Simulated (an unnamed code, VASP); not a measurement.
## Al2Zn: VASP beside the unnamed code

```
Al Zn
1.0
     2.53543    0.00000    0.00000
    -1.26771    2.19574    0.00000
     0.00000    0.00000    7.49523
Al Zn
2 1
Direct
  0.33333 0.66667 0.32822
  0.66667 0.33333 0.67178
  0.00000 0.00000 0.00000
```

Alike in both runs: task single point; functional LDA; k mesh 18 × 18 × 8; occupations gaussian, width 0.15 eV; no spin polarisation.

|  | VASP | unnamed code |
| --- | --- | --- |
| version | VASP 6.6.1 | unnamed code |
| potentials or method | VASP PAW LDA potentials, release 64 (Al, Zn) | scalar-relativistic, plane waves, PAW |
| plane-wave cutoff (eV) | 520 | 520 |
| valence electrons in the cell | 18 | 18 |

The unnamed code gave:

```
gap on the k mesh at the Fermi level (eV)                     : none
pressure (GPa)                                                : 14.3
traceless stress, the component that is largest in VASP (GPa) : -14.68
rms of the force components (eV/Å)                            : 0.031
```

**Question.** What did VASP give for the same quantities?

**Answer.** gap on the k mesh at the Fermi level (eV): none; pressure (GPa): 14.8; traceless stress, the component that is largest in VASP (GPa): -14.89; rms of the force components (eV/Å): 0.035.

LDA's correlation is that of Perdew and Zunger in VASP and of Perdew and Wang (1992) in the unnamed code. Atom by atom the forces differ by 0.004 eV/Å (rms over components). A gap of «none» marks a metal or a gap that the smearing closes.

How long it took:

|  | VASP | unnamed code |
| --- | --- | --- |
| wall time | not given | 21 s |
| run on | 1 core | 1 thread |
| processor | AMD EPYC 9R45 (Zen 5) | Arm Neoverse N1 |
| launch command | `mpirun -np 1 vasp_std > vasp.out` | `dft run input.yaml --threads 1 --pin off --max-ram 2048MiB --backend cpu --events-out ev --progress --plain --runs-dir out` |

Each time is that of a single run on a host shared with other jobs, which can slow it. A time includes anything else that the run computed. The unnamed code was a development build.
